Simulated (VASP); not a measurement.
Runs of VASP 6.6.1 on La3N. The structure is that of space group P6/mmm (No. 191), or close to it. The cells are those of the table. The cell was generated, and may not be a known phase.

| task | cell | k mesh | cutoff (eV) | gap on the mesh (eV) | pressure (GPa) |
| --- | --- | --- | --- | --- | --- |
| relaxation of cell and atoms | relaxed from a = 5.023, b = 5.023, c = 4.739 Å, angles 90.0, 90.0, 120.0°, 4 atoms | 6 × 6 × 4 | 600 | none | 0.0 |
| single point | a = 5.023, b = 5.023, c = 4.739 Å, angles 90.0, 90.0, 120.0°, 4 atoms | 6 × 6 × 4 | 520 | none | 4.9 |
| single point | a = 5.086, b = 5.086, c = 4.918 Å, angles 90.0, 90.0, 120.0°, 4 atoms | 12 × 12 × 10 | 520 | none | (a) |
| single point | a = 5.114, b = 5.114, c = 4.904 Å, angles 90.0, 90.0, 120.0°, 4 atoms | 6 × 6 × 4 | 520 | none | -0.3 |

Alike in all rows: level PBE; potentials or basis VASP PAW PBE potentials, release 64 (La, N); no spin polarisation; smearing gaussian 0.1 eV.

Task: Fill in the values left out.

Result: (a) -0.1.

Caveats: spin-orbit coupling is left out, which moves the levels of the heavy elements; the cell stands under pressure (at least some runs).

A k mesh can miss the band edges, and the runs leave out spin-orbit coupling on La.

A gap of «none» marks levels without a gap at the run's occupations.

Wall time of the runs with 4 atoms in the input: PBE single point (3 runs), 2.6 to 15 min each; PBE cell relaxation, 7.4 min. They ran on one MPI rank of Intel Xeon 8259CL. Launch command: `mpirun -np 1 vasp_std > vasp.out`. The times give a sense of scale, and aren't a controlled comparison. The hosts were shared with other jobs, which can slow a run.
